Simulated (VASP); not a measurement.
Input of a VASP 6.6.1 run:

INCAR

```
ALGO = Normal ; EDIFF = 1E-7
ENCUT = 520 ; GGA = PE
ISIF = 2 ; ISMEAR = 0
LASPH = T ; LCHARG = F
LREAL = F ; LWAVE = F
NBANDS = 56 ; NELM = 80
PREC = Accurate ; SIGMA = 0.2
```

The input KPOINTS:

```
k-points
0
Gamma
  6 6 6
```

File POSCAR:

```
Sn2Bi3O3
1.0
   -1.8641876512      1.8641876512     12.5291517091
    1.8641876512     -1.8641876512     12.5291517091
    1.8641876512      1.8641876512    -12.5291517091
Sn Bi O
2 3 3
Direct
    0.2013925536      0.2013925536      0.0000000000
    0.7986074464      0.7986074464      0.0000000000
    0.4016064108      0.4016064108      0.0000000000
    0.5983935892      0.5983935892      0.0000000000
    0.0000000000      0.0000000000      0.0000000000
    0.7500000000      0.2500000000      0.5000000000
    0.2500000000      0.7500000000      0.5000000000
    0.5000000000      0.5000000000      0.0000000000
```

Potentials or basis: VASP PAW PBE potentials, release 64 (Sn_d, Bi_d, O).

Launch:

```bash
$ cat potpaw_PBE.64/Sn_d/POTCAR potpaw_PBE.64/Bi_d/POTCAR potpaw_PBE.64/O/POTCAR > POTCAR
$ mpirun -np 1 vasp_std > vasp.out
```

Problem. Predict the largest force.

Solution. 0.099 eV/Å.

Problem. What does it give for the pressure?

Solution. 0.1 GPa.

Problem. Predict the band gap on the k mesh.

Solution. Zero (an odd number of electrons rules out a gap without spin polarisation).

Forces on the atoms (eV/Å):
```
Sn   0.000  0.000 -0.099
Sn   0.000  0.000  0.099
Bi   0.000  0.000 -0.021
Bi   0.000  0.000  0.021
Bi   0.000  0.000  0.000
O    0.000  0.000  0.000
O    0.000  0.000  0.000
O    0.000  0.000  0.000
```

Caveat: spin-orbit coupling is left out, which moves the levels of the heavy elements.

The PBE single point behind this (8 atoms in its input) needed 38 min (wall time) on one MPI rank of AMD EPYC 9R45 (Zen 5). The host was shared with other jobs, which can slow a run.
